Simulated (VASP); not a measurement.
A run of VASP 6.6.1 is set up as follows.

The input POSCAR:

```
InP3
1.0
    3.7245000000      2.1503410776      3.2950000000
   -3.7245000000      2.1503410776      3.2950000000
    0.0000000000     -4.3006821552      3.2950000000
In P
2 6
Direct
    0.7245000000      0.7245000000      0.7245000000
    0.2755000000      0.2755000000      0.2755000000
    0.2037000000      0.2037000000      0.7586000000
    0.7586000000      0.2037000000      0.2037000000
    0.2037000000      0.7586000000      0.2037000000
    0.2414000000      0.7963000000      0.7963000000
    0.7973116338      0.7973116338      0.2424116338
    0.7963000000      0.2414000000      0.7963000000
```

Contents of INCAR.step1:

```
PREC = Accurate
ENCUT = 550
ISMEAR = -1
SIGMA = 0.05
LREAL = F
LASPH = T
NELM = 120
NBANDS = 38
GGA = PE
ALGO = Normal
EDIFF = 1E-5
LWAVE = T
LCHARG = F
GGA_COMPAT = F
```

Contents of INCAR.step2:

```
PREC = Accurate
ENCUT = 550
EDIFF = 1E-6
ISMEAR = -1
SIGMA = 0.05
LREAL = F
LASPH = T
NELM = 120
ALGO = Normal
ISIF = 2
LWAVE = F
LCHARG = F
METAGGA = R2SCAN
LMIXTAU = T
NBANDS = 38
ISTART = 1
GGA_COMPAT = F
```

The input KPOINTS:

```
Automatic mesh
0
Gamma
  5 5 5
```

Potentials or basis: VASP PAW PBE potentials, release 64 (In_d, P).

Run with:

```bash
$ cat potpaw_PBE.64/In_d/POTCAR potpaw_PBE.64/P/POTCAR > POTCAR
$ cp INCAR.step1 INCAR
$ mpirun -np 1 vasp_std > vasp.out
$ cp INCAR.step2 INCAR
$ mpirun -np 1 vasp_std > vasp.out
```

**Question.** Predict the largest force.

**Answer.** 0.179 eV/Å.

**Question.** Estimate the band gap on the k mesh.

**Answer.** Zero (bands 28 and 29 overlap by 0.02 eV).

**Question.** What does it give for the pressure?

**Answer.** 1.2 GPa.

Stress tensor (GPa, compression positive):
```
1.25 0.00 0.00
0.00 1.23 0.05
0.00 0.05 1.11
```

Caveat: semilocal functionals underestimate gaps, and a narrow one can read as zero; the PAW data sets were made with another functional, which shifts forces and pressure a little; spin-orbit coupling is left out, which moves the levels of the heavy elements.

The r2SCAN single point behind this (8 atoms in its input) took 15 min of wall time on one MPI rank of virtual AMD Turin. The host was shared with other jobs, which can slow a run.
